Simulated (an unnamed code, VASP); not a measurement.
# One calculation of Rh, two programs

INCAR

```
SYSTEM = Rh
  PREC = Accurate
  ENCUT = 500
  EDIFF = 1E-6
  ISMEAR = 0
  SIGMA = 0.1
  LREAL = .FALSE.
  LASPH = .TRUE.
  NELM = 120
  ALGO = Normal
  ISIF = 2
  LWAVE = .FALSE.
  LCHARG = .FALSE.
  GGA = PE
  NBANDS = 14
  GGA_COMPAT = .FALSE.
```

KPOINTS

```
regular mesh
0
G
  18 18 18
  0 0 0
```

The input POSCAR:

```
Rh
1.0
    0.0000000000      1.9707227452      1.9707227452
    1.9707227452      0.0000000000      1.9707227452
    1.9707227452      1.9707227452      0.0000000000
Rh
1
Direct
    0.0000000000      0.0000000000      0.0000000000
```

Input for the unnamed code:

```yaml
crystal:
  lattice:
    - [0.0, 1.9707227452, 1.9707227452]
    - [1.9707227452, 0.0, 1.9707227452]
    - [1.9707227452, 1.9707227452, 0.0]
  atoms:
    - { symbol: Rh, position: [0.0, 0.0, 0.0] }
basis:
  ecutwfc: 600.0
kpoints:
  mp_grid: { grid: [18, 18, 18] }
hamiltonian:
  xc: pbe
scf:
  occupations: { method: gaussian, width: 0.1 }
output:
  forces: true
  stress: true
  eigenvalues: true
```

Alike in both runs: task single point; functional PBE; k mesh 18 × 18 × 18; occupations gaussian, width 0.1 eV; no spin polarisation.

```csv
,VASP,unnamed code
version,VASP 6.6.1,unnamed code
potentials or method,"VASP PAW PBE potentials, release 64 (Rh_pv)","scalar-relativistic, plane waves, PAW"
plane-wave cutoff (eV),500,600
valence electrons in the cell,15,17
```

The unnamed code gave:

```
gap on the k mesh at the Fermi level (eV) : none
pressure (GPa)                            : -17.7
```

Q: Estimate VASP's values.

A: gap on the k mesh at the Fermi level (eV): none; pressure (GPa): -17.6.

A gap of «none» marks a metal or a gap that the smearing closes. With one functional, cell and mesh, what is left measures potentials, basis and numerics. VASP's potentials hold 15 valence electrons a cell and the unnamed code's 17, so a difference there can come from the potentials and not from the codes.

How long it took:

- unnamed code: 0.72 s of wall time on 4 threads of an Intel Xeon 6975P-C (Granite Rapids), started by `dft run input.yaml --threads 4 --pin off --max-ram 10240MiB --backend cpu --events-out ev --progress --plain --runs-dir out`.

Each time is that of a single run on a shared host, so it is rough. A time includes anything else that the run computed. The unnamed code was a development build. These times show the scale of the cost.
